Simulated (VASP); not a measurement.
# CaIr3 (I4/mmm) in VASP: single point with PBE

Aim: the single point of CaIr3 with PBE.

All numbers are computed with VASP 6.6.1; they aren't measurements. Logs are shortened: lines on timing, memory, paths and dates and some standing lists are left out, and cuts for length are marked.

### Step 1. The cell of the first run

Symmetry: I4/mmm, No. 139, tetragonal system. Conventional cell: a = 3.948 Å, b = 3.948 Å, c = 8.820 Å, α = 90.00°, β = 90.00°, γ = 90.00°. Ca (site symmetry 4/mmm) has 12 Ir at 2.79 to 2.96 Å within 3.7 Å. Ir (site symmetry 4/mmm) has 4 Ca at 2.79 Å and 8 Ir at 2.96 Å within 3.7 Å. Within 3.7 Å of Ir (site symmetry -4m2) lie 8 Ir at 2.79 to 2.96 Å and 4 Ca at 2.96 Å.

### Step 2. Single point, PBE

File INCAR:

```
ALGO = Normal ; EDIFF = 1E-6
ENCUT = 500 ; GGA = PE
GGA_COMPAT = False ; ISIF = 2
ISMEAR = 0 ; LASPH = True
LCHARG = False ; LREAL = False
LWAVE = False ; NBANDS = 26
NELM = 120 ; PREC = Accurate
SIGMA = 0.1
```

File KPOINTS:

```
k-points
0
Gamma
  6 6 6
```

File POSCAR:

```
CaIr3
1.0
   -1.9741811599      1.9741811599      4.4098592142
    1.9741811599     -1.9741811599      4.4098592142
    1.9741811599      1.9741811599     -4.4098592142
Ca Ir
1 3
Direct
    0.0000000000      0.0000000000      0.0000000000
    0.5000000000      0.5000000000      0.0000000000
    0.2500000000      0.7500000000      0.5000000000
    0.7500000000      0.2500000000      0.5000000000
```

Potentials or basis: VASP PAW PBE potentials, release 64 (Ca_sv, Ir).

On the command line:

```sh
> cat potpaw_PBE.64/Ca_sv/POTCAR potpaw_PBE.64/Ir/POTCAR > POTCAR
> mpirun -np 1 vasp_std > vasp.out
```

OUTCAR:

```text
EDIFF = 1E-6
   ENCUT = 500
   GGA = PE
   ISIF = 2
   ISMEAR = 0
   LASPH = True
   LREAL = False
   NELM = 120
   PREC = Accurate

 ion  position               nearest neighbor table
   1  0.000  0.000  0.000-   2 2.79   2 2.79   2 2.79   2 2.79   4 2.96   3 2.96   4 2.96   3 2.96
                             4 2.96   4 2.96   3 2.96   3 2.96
   2  0.500  0.500  0.000-   1 2.79   1 2.79   1 2.79   1 2.79   4 2.96   3 2.96   4 2.96   4 2.96
                             3 2.96   3 2.96   4 2.96   3 2.96
   3  0.250  0.750  0.500-   4 2.79   4 2.79   4 2.79   4 2.79   2 2.96   1 2.96   2 2.96   2 2.96
                             1 2.96   1 2.96   2 2.96   1 2.96
   4  0.750  0.250  0.500-   3 2.79   3 2.79   3 2.79   3 2.79   2 2.96   1 2.96   2 2.96   1 2.96
                             2 2.96   2 2.96   1 2.96   1 2.96

  LATTYP: Found a body centered tetragonal cell.
 ALAT       =     3.9483623198
 C/A-ratio  =     2.2337662337

  Lattice vectors:

 A1 = (  -1.9741811599,   1.9741811599,   4.4098592142)
 A2 = (   1.9741811599,  -1.9741811599,   4.4098592142)
 A3 = (   1.9741811599,   1.9741811599,  -4.4098592142)

Analysis of symmetry for initial positions (statically):
=====================================================================
 Subroutine PRICEL returns:
 Original cell was already a primitive cell.

 Routine SETGRP: Setting up the symmetry group for a
 body centered tetragonal supercell.

 Subroutine GETGRP returns: Found 16 space group operations
 (whereof 16 operations were pure point group operations)
 out of a pool of 16 trial point group operations.

The static configuration has the point symmetry D_4h.

Analysis of symmetry for dynamics (positions and initial velocities):
=====================================================================
 Subroutine PRICEL returns:
 Original cell was already a primitive cell.

 Routine SETGRP: Setting up the symmetry group for a
 body centered tetragonal supercell.

 Subroutine GETGRP returns: Found 16 space group operations
 (whereof 16 operations were pure point group operations)
 out of a pool of 16 trial point group operations.

The dynamic configuration has the point symmetry D_4h.

 Subroutine INISYM returns: Found 16 space group operations
 (whereof 16 operations are pure point group operations),
 and found     1 'primitive' translations

----------------------------------------------------------------------------------------

[... 97 lines left out ...]
   LREAL  =      F    real-space projection
   EDIFFG = 0.1E-04   stopping-criterion for IOM
   NSW    =      0    number of steps for IOM
   IBRION =     -1    ionic relax: 0-MD 1-quasi-New 2-CG
   NFREE  =      0    steps in history (QN), initial steepest desc. (CG)
   ISIF   =      2    stress and relaxation
   ISYM   =      2    0-nonsym 1-usesym 2-fastsym
   POTIM  = 0.5000    time-step for ionic-motion
   TEBEG  =    0.0;   TEEND  =   0.0 temperature during run
   PSTRESS=    0.0 pullay stress
   NELECT =      37.0000    total number of electrons
   NUPDOWN=      -1.0000    fix difference up-down
   EMIN   =  10.00;   EMAX   =-10.00  energy-range for DOS
   EFERMI =   0.00;   METHOD = LEGACY
   ISMEAR =     0;   SIGMA  =   0.10  broadening in eV -4-tet -1-fermi 0-gaus
   EFERMI_NEDOS =   21; number of points for ismear=-14 and -15
   IALGO  =     38    algorithm
   IMIX   =      4    mixing-type and parameters
     AMIX     =   0.40;   BMIX     =  1.00
     AMIX_MAG =   1.60;   BMIX_MAG =  1.00
  volume/ion in A,a.u.               =      17.19       115.98
  Fermi-wavevector in a.u.,A,eV,Ry     =   1.331647  2.516448 24.126995  1.773284
  Thomas-Fermi vector in A             =   2.460642
   LORBIT       =      0    0 simple, 1 ext, 2 COOP (PROOUT), +10 PAW based schemes
   GGA     = PE    functional components
   LHFCALC =     F    Hartree Fock is set to
   AEXX    =    0.0000 exact exchange contribution
   IVDW    =     0    specifies the selected vdW correction
   LEPSILON=     F    determine dielectric tensor
   LRPA    =     F    only Hartree local field effects (RPA)
 non-spin polarized calculation
 Gauss-broadening in eV      SIGMA  =   0.10
  energy-cutoff  :      500.00
  volume of cell :       68.75
 maximum number of plane-waves:      1760
 NGX is ok and might be reduce to    40

 number of electron      37.0000002 magnetization

 Free energy of the ion-electron system (eV)
  ---------------------------------------------------
  ext. energy  EPLUGINS =         0.00000000
  ---------------------------------------------------
  free energy    TOTEN  =       -27.63431012 eV

  energy without entropy =      -27.62679045  energy(sigma->0) =      -27.63055029

 E-fermi :   6.6624     XC(G=0): -12.3771

 val. band max:        6.5338945147   @ k =   0.3333   0.3333   0.0000
 cond. band min:       6.6766352326   @ k =  -0.1667  -0.3333   0.1667
 fundamental gap:      0.1427407179
 Fermi energy:         6.6624226905

 k-point     1 :       0.0000    0.0000    0.0000
  band No.  band energies     occupation
      1     -32.0496      2.00000
      2     -13.2551      2.00000
      3     -13.2117      2.00000
      4     -13.2117      2.00000
      5      -1.2602      2.00000
      6       1.7740      2.00000
[... 685 lines left out ...]
     25      12.3107      0.00000
     26      13.5725      0.00000

 [... further k-points ...]

------------------------ aborting loop because EDIFF is reached ----------------------------------------

  FORCE on cell =-STRESS in cart. coord.  units (eV):
  Direction    XX          YY          ZZ          XY          YZ          ZX
  --------------------------------------------------------------------------------------
  -------------------------------------------------------------------------------------
  Total       -0.8024167     -0.8024167     -7.3623330      0.0000000     -0.0000000      0.0000000
  in kB      -18.7004390    -18.7004390   -171.5802576      0.0000000     -0.0000000      0.0000000
  external PRESSURE =     -69.6603786 kB  Pullay stress =       0.0000000 kB

 VOLUME and BASIS-vectors are now :
 -----------------------------------------------------------------------------
  energy-cutoff  :      500.00
  volume of cell :       68.75
      direct lattice vectors                 reciprocal lattice vectors
    -1.974181160  1.974181160  4.409859214     0.000000000  0.253269563  0.113382304
     1.974181160 -1.974181160  4.409859214     0.253269563  0.000000000  0.113382304
     1.974181160  1.974181160 -4.409859214     0.253269563  0.253269563  0.000000000

 POSITION                                       TOTAL-FORCE (eV/Angst)
 -----------------------------------------------------------------------------------
      0.00000      0.00000      0.00000        -0.000000     -0.000000      0.000000
      0.00000      0.00000      4.40986        -0.000000     -0.000000      0.000000
      1.97418      0.00000      2.20493         0.000000      0.000000      0.000000
      0.00000      1.97418      2.20493        -0.000000     -0.000000     -0.000000
 -----------------------------------------------------------------------------------
    total drift:                               -0.000000     -0.000000      0.000000

  FREE ENERGIE OF THE ION-ELECTRON SYSTEM (eV)
  ---------------------------------------------------
  free  energy   TOTEN  =       -27.6343101193 eV

  energy  without entropy=      -27.6267904535  energy(sigma->0) =      -27.63055029
```

Wall time 2.2 min (1 thread of Intel Xeon 8481C, shared host); peak memory 0.26 GiB.

Results:

```
Free energy            : -27.6343 eV
Pressure               : -7.0 GPa
Band gap on the k mesh : zero (an odd number of electrons rules out a gap without spin polarisation)
```

Caveat: the stress differs along the axes, from -17 to -2 GPa; spin-orbit coupling is left out, which moves the levels of the heavy elements.

The gap in the log of VASP goes by the Fermi energy; the results here count the filled bands.